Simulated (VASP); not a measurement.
Input of a VASP 6.6.1 run:

The input INCAR:

```
SYSTEM = LaGaO3
  PREC = Accurate
  ENCUT = 600
  EDIFF = 1E-6
  ISMEAR = 0
  SIGMA = 0.1
  LREAL = .False.
  LASPH = .True.
  NELM = 200
  ALGO = Normal
  ISIF = 2
  LWAVE = .False.
  LCHARG = .False.
  NBANDS = 29
  GGA_COMPAT = .False.
  LMAXMIX = 6
```

File KPOINTS:

```
Automatic mesh
0
Gamma
  6 6 6
  0 0 0
```

File POSCAR:

```
LaGaO3
1.0
    3.8293148687      0.0000000000      0.0000000000
    0.0000000000      3.8293148687      0.0000000000
    0.0000000000      0.0000000000      3.8293148687
La Ga O
1 1 3
Direct
    0.0000000000      0.0000000000      0.0000000000
    0.5000000000      0.5000000000      0.5000000000
    0.5000000000      0.5000000000      0.0000000000
    0.0000000000      0.5000000000      0.5000000000
    0.5000000000      0.0000000000      0.5000000000
```

Potentials or basis: VASP PAW LDA potentials, release 64 (La, Ga_d, O).

Command:

```console
$ cat potpaw_LDA.64/La/POTCAR potpaw_LDA.64/Ga_d/POTCAR potpaw_LDA.64/O/POTCAR > POTCAR
$ mpirun -np 1 vasp_std > vasp.out
```

Q: Estimate the band gap on the k mesh.

A: 3.35 eV (least direct gap 3.61 eV).

Q: Predict the pressure.

A: 0.6 GPa.

Caveat: spin-orbit coupling is left out, which moves the levels of the heavy elements. A k mesh can miss the band edges.

Timing: the LDA single point behind this (5 atoms in its input) took 27 s (wall time) on one MPI rank of Intel Xeon 8481C. The host was shared with other jobs.
